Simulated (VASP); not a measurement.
## HfO2: single point with r2SCAN

The system is HfO2, a slab with vacuum.

```
Hf O
1.0
     3.23213    0.00000    0.00000
    -1.61606    2.79910    0.00000
     0.00000    0.00000   29.27600
Hf O
1 2
Cartesian
  0.0000 0.0000 9.0000
  0.0000 1.8661 9.9596
  1.6161 0.9330 8.0404
```

```
Program             : VASP 6.6.1
Task                : single point
Functional          : r2SCAN
Potentials or basis : VASP PAW PBE potentials, release 64 (Hf_pv, O)
Cutoff              : 520 eV
k mesh              : 12 × 12 × 1
Occupations         : gaussian, width 0.01 eV
Spin                : no spin polarisation
```

| Item | Value |
| --- | --- |
| Largest force | 0.216 eV/Å |
| Band gap on the k mesh | 5.48 eV (least direct gap 5.73 eV) |

Forces in eV/Å, atoms in the order of the input:
```
Hf   0.000  0.000  0.000
O    0.000  0.000 -0.216
O    0.000  0.000  0.216
```

Levels at points of the mesh, in eV from the valence-band top:
| k point | band 7 | band 8 | band 9 | band 10 | band 11 | band 12 | band 13 | band 14 | band 15 | band 16 |
| --- | --- | --- | --- | --- | --- | --- | --- | --- | --- | --- |
| (0.00, 0.00, 0.00) | -3.70 | -3.25 | -0.65 | -0.27 | -0.27 | 5.74 | 5.74 | 6.33 | 8.12 | 8.16 |
| (0.50, 0.00, 0.00) | -2.61 | -1.86 | -1.27 | -1.03 | -0.42 | 5.48 | 6.66 | 7.77 | 10.51 | 11.69 |

It took 8.8 min on 1 thread of Intel(R) Xeon(R) Platinum 8488C (Sapphire Rapids), on a shared host, peak memory 0.45 GiB.

Caveat: the PAW data sets were made with another functional, which shifts forces and pressure a little; spin-orbit coupling is left out, which moves the levels of the heavy elements.
